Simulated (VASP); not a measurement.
# GaSb in VASP: notebook, part 2 of 2

VASP 6.6.1.

**3. Single point, PBE+D3(BJ) (layers slid over each other, then relaxed in part)**

INCAR reads:

```
  ALGO = Normal
  DIPOL = 0.5 0.5 0.351
  EDIFF = 1E-6
  ENCUT = 400
  GGA = PE
  GGA_COMPAT = False
  IDIPOL = 3
  ISIF = 2
  ISMEAR = 0
  IVDW = 12
  LASPH = True
  LCHARG = False
  LDIPOL = True
  LREAL = False
  LWAVE = False
  NBANDS = 26
  NELM = 120
  NELMDL = -8
  PREC = Accurate
  SIGMA = 0.05
```

KPOINTS reads:

```
k-points
0
Gamma
  6 6 1
```

POSCAR reads:

```
GaSb
1.0
    4.3491655207      0.0000000000      0.0000000000
   -2.1745827604      3.7664878262      0.0000000000
    0.0000000000      0.0000000000     18.9102906451
Ga Sb
2 2
Direct
    0.3333333333      0.6666666667      0.2878346704
    1.3333333333      0.5555555556      0.4613575730
    0.6666666667      0.3333333333      0.2379656709
    1.0000000000      0.8888888889      0.4150805840
```

Potentials or basis: VASP PAW PBE potentials, release 64 (Ga_d, Sb).

Command:

```
$ cat potpaw_PBE.64/Ga_d/POTCAR potpaw_PBE.64/Sb/POTCAR > POTCAR
$ mpirun -np 1 vasp_std > vasp.out
```

Run time: 3.3 min. Hardware: 1 thread of Intel Xeon 8481C, shared host; peak memory 0.35 GiB.

Results (log left out):

- Free energy: -14.1977 eV
- Largest force: 0.160 eV/Å
- Band gap on the k mesh: zero (bands 18 and 19 overlap by 0.18 eV)
- Dispersion energy per atom: -0.231 eV

Forces on the atoms (eV/Å):
```
Ga  -0.079  0.138  0.017
Ga   0.061 -0.105  0.017
Sb   0.040 -0.102 -0.017
Sb  -0.023  0.070 -0.017
```

Levels at points of the mesh, in eV from the Fermi level:
| k point | band 14 | band 15 | band 16 | band 17 | band 18 | band 19 | band 20 | band 21 | band 22 | band 23 |
| --- | --- | --- | --- | --- | --- | --- | --- | --- | --- | --- |
| (0.00, 0.00, 0.00) | -2.03 | -0.60 | -0.37 | 0.03 | 0.14 | 0.66 | 1.12 | 2.32 | 3.51 | 3.64 |
| (0.50, 0.00, 0.00) | -5.59 | -1.99 | -1.55 | -1.38 | -1.05 | 0.69 | 1.18 | 2.16 | 3.21 | 5.13 |
| (0.00, 0.50, 0.00) | -5.68 | -2.03 | -1.65 | -1.16 | -0.97 | 0.49 | 0.98 | 2.25 | 3.50 | 5.04 |
| (0.50, 0.50, 0.00) | -5.46 | -1.96 | -1.84 | -1.12 | -1.01 | 0.46 | 1.46 | 2.23 | 2.98 | 5.20 |

Caveat: the cell differs from its parent crystal (layers slid over each other, then relaxed in part); spin-orbit coupling is left out, which moves the levels of the heavy elements.

**4. Single point, PBE+D3(BJ) (layers slid over each other, then relaxed in part)**

INCAR reads:

```
PREC     = Accurate       # precision mode
ENCUT    = 400            # plane-wave cutoff, eV
EDIFF    = 1E-6           # SCF threshold, eV
ISMEAR   = 0              # smearing method
SIGMA    = 0.05           # smearing width, eV
LREAL    = F              # projectors in reciprocal space
LASPH    = T              # aspherical terms in the spheres
NELM     = 120            # most SCF steps
ALGO     = Normal         # electronic algorithm
ISIF     = 2              # what is computed and relaxed
LWAVE    = F              # write WAVECAR
LCHARG   = T              # write CHGCAR
LDIPOL   = T            
IDIPOL   = 3            
DIPOL    = 0.5 0.5 0.353
GGA      = PE             # functional
IVDW     = 12             # dispersion correction
LELF     = T              # ELF
LVHAR    = T            
LVACPOTAV= T            
NBANDS   = 26             # bands
GGA_COMPAT= F            
NELMDL   = -8
```

KPOINTS reads:

```
Automatic mesh
0
Gamma
  6 6 1
```

POSCAR reads:

```
GaSb
1.0
    4.3491655207      0.0000000000      0.0000000000
   -2.1745827604      3.7664878262      0.0000000000
    0.0000000000      0.0000000000     18.9102906451
Ga Sb
2 2
Direct
    0.3333333333      0.6666666667      0.2845499436
    0.6666666667      0.5555555556      0.4657660972
    0.6666666667      0.3333333333      0.2379656709
    0.3333333333      0.8888888889      0.4231369910
```

Potentials or basis: VASP PAW PBE potentials, release 64 (Ga_d, Sb).

Command:

```
$ cat potpaw_PBE.64/Ga_d/POTCAR potpaw_PBE.64/Sb/POTCAR > POTCAR
$ mpirun -np 1 vasp_std > vasp.out
```

OUTCAR:

```text
PREC = Accurate
   ENCUT = 400
   EDIFF = 1E-6
   ISMEAR = 0
   LREAL = F
   LASPH = T
   NELM = 120
   ISIF = 2
   GGA = PE
   IVDW = 12
   NELMDL = -8
 IVDW          = 12

 ion  position               nearest neighbor table
   1  0.333  0.667  0.285-   3 2.66   3 2.66   3 2.66   4 2.79
   2  0.667  0.556  0.466-   4 2.64   4 2.64   4 2.64
   3  0.667  0.333  0.238-   1 2.66   1 2.66   1 2.66
   4  0.333  0.889  0.423-   2 2.64   2 2.64   2 2.64   1 2.79

  LATTYP: Found a hexagonal cell.
[... 778 lines left out ...]
  Direction    XX          YY          ZZ          XY          YZ          ZX
  --------------------------------------------------------------------------------------
  -------------------------------------------------------------------------------------
  Total      -0.65906     0.12450    -0.10191     0.29319    -0.13983    -0.10663
  in kB      -3.40877     0.64392    -0.52712     1.51640    -0.72322    -0.55150
  external pressure =       -1.10 kB  Pullay stress =        0.00 kB

 VOLUME and BASIS-vectors are now :
 -----------------------------------------------------------------------------
  energy-cutoff  :      400.00
  volume of cell :      309.77
      direct lattice vectors                 reciprocal lattice vectors
     4.349165521  0.000000000  0.000000000     0.229929166  0.132749666  0.000000000
    -2.174582760  3.766487826  0.000000000     0.000000000  0.265499332  0.000000000
     0.000000000  0.000000000 18.910290645     0.000000000  0.000000000  0.052881260

 POSITION                                       TOTAL-FORCE (eV/Angst)
 -----------------------------------------------------------------------------------
     -0.00000      2.51099      5.38092         0.087028     -0.064732      0.005683
      1.69134      2.09249      8.80777        -0.053287      0.171287      0.016927
      2.17458      1.25550      4.50000        -0.045764      0.127983     -0.008271
     -0.48324      3.34799      8.00164         0.012023     -0.234538     -0.014339
 -----------------------------------------------------------------------------------
    total drift:                               -0.002108     -0.000726     -0.001356

  FREE ENERGIE OF THE ION-ELECTRON SYSTEM (eV)
  ---------------------------------------------------
  free  energy   TOTEN  =       -14.2154086064 eV

  energy  without entropy=      -14.2140870297  energy(sigma->0) =      -14.21474782

 vacuum level on the upper side and lower side of the slab         2.848         3.924
```

It took 2.7 min on 1 thread of Intel Xeon 8481C, shared host; peak memory 0.35 GiB.

What came out:

| Property | Result |
| --- | --- |
| Free energy | -14.2154 eV |
| Largest force | 0.235 eV/Å |
| Band gap on the k mesh | zero (bands 18 and 19 overlap by 0.04 eV) |
| Dispersion energy per atom | -0.226 eV |

Forces in eV/Å, atoms in the order of the input:
```
Ga   0.087 -0.065  0.006
Ga  -0.053  0.171  0.017
Sb  -0.046  0.128 -0.008
Sb   0.012 -0.235 -0.014
```

Levels at points of the mesh, in eV from the Fermi level:
```
           k point  band 14  band 15  band 16  band 17  band 18  band 19  band 20  band 21  band 22  band 23
(0.00, 0.00, 0.00)    -1.96    -0.92    -0.87    -0.12     0.02     0.44     0.99     1.94     3.14     3.31
(0.50, 0.00, 0.00)    -5.79    -2.57    -2.14    -1.36    -0.52     0.12     1.46     1.56     3.35     4.63
(0.00, 0.50, 0.00)    -5.94    -2.31    -2.18    -1.30    -1.11     0.62     1.33     1.70     3.07     4.92
(0.50, 0.50, 0.00)    -5.61    -2.61    -2.23    -1.27    -0.48    -0.02     1.50     1.86     2.92     4.77
```

Caveat: the cell differs from its parent crystal (layers slid over each other, then relaxed in part); spin-orbit coupling is left out, which moves the levels of the heavy elements.

**5. Overview**

```csv
cell,gap on the mesh (eV),largest force (eV/Å)
"as given, atomic positions A",none,0.35
"as given, atomic positions B",none,0.16
"as given, atomic positions C",none,0.24
```

Alike in all rows: task single point; level PBE+D3(BJ); potentials or basis VASP PAW PBE potentials, release 64 (Ga_d, Sb); no spin polarisation; k mesh 6 × 6 × 1; cutoff (eV) 400; smearing gaussian 0.05 eV.

Caveats: spin-orbit coupling is left out, which moves the levels of the heavy elements.

Absolute energies hang on the potentials; compare differences alone.
